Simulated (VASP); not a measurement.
# Zr3TiC4: single point with PBE

The system is Zr3TiC4.

```
CELL_PARAMETERS angstrom
3.27035 -4.61640 0.00000
3.27035 4.61640 0.00000
0.00000 0.00000 3.27947
ATOMIC_POSITIONS crystal
Zr 0.50000 0.50000 0.00000
Zr 0.50000 0.00000 0.50000
Zr 0.00000 0.50000 0.50000
Ti 0.00000 0.00000 0.00000
C 0.75502 0.24498 0.00000
C 0.75947 0.75947 0.50000
C 0.24053 0.24053 0.50000
C 0.24498 0.75502 0.00000
```

```yaml
Program: VASP 6.6.1
Task: single point
Functional: PBE
Potentials_or_basis: VASP PAW PBE potentials, release 64 (Zr_sv, Ti_sv, C)
Cutoff: 520 eV
k_mesh: 4 × 4 × 6
Occupations: gaussian, width 0.1 eV
Spin: no spin polarisation
```

```
Pressure               : 0.0 GPa
Largest force          : 0.003 eV/Å
Band gap on the k mesh : zero (bands 32 and 33 overlap by 1.28 eV)
```

Forces in eV/Å, atoms in the order of the input:
```
Zr   0.000  0.000  0.000
Zr   0.000  0.000  0.000
Zr   0.000  0.000  0.000
Ti   0.000  0.000  0.000
C    0.000  0.002  0.000
C   -0.003  0.000  0.000
C    0.003  0.000  0.000
C    0.000 -0.002  0.000
```

Stress tensor (GPa, compression positive):
```
0.01 0.00 0.00
0.00 0.11 0.00
0.00 0.00 0.01
```

Levels at points of the mesh, in eV from the Fermi level:
```csv
k point,band 28,band 29,band 30,band 31,band 32,band 33,band 34,band 35,band 36,band 37
"(0.00, 0.00, 0.00)",-1.68,0.00,0.05,0.91,0.94,0.97,1.08,1.11,1.12,2.20
"(0.50, 0.00, 0.00)",-1.78,-1.74,-1.70,-1.66,-1.63,1.31,1.67,1.80,1.99,2.56
"(0.50, 0.50, 0.00)",-2.00,-0.61,-0.53,-0.45,-0.40,-0.34,-0.31,2.15,2.50,3.18
"(0.00, 0.00, 0.50)",-2.49,-2.36,-2.17,-2.17,-2.01,2.03,2.66,2.69,3.28,3.40
"(0.50, 0.00, 0.50)",-2.17,-1.77,-1.73,-1.70,-1.66,1.27,1.55,1.61,1.72,2.66
"(0.50, 0.50, 0.50)",-2.34,-1.68,-1.66,-0.19,0.08,0.09,0.30,2.60,2.97,3.32
```

Wall time 62 s on 1 thread of Intel(R) Xeon(R) 6975P-C (Granite Rapids) (shared host), peak memory 0.25 GiB.
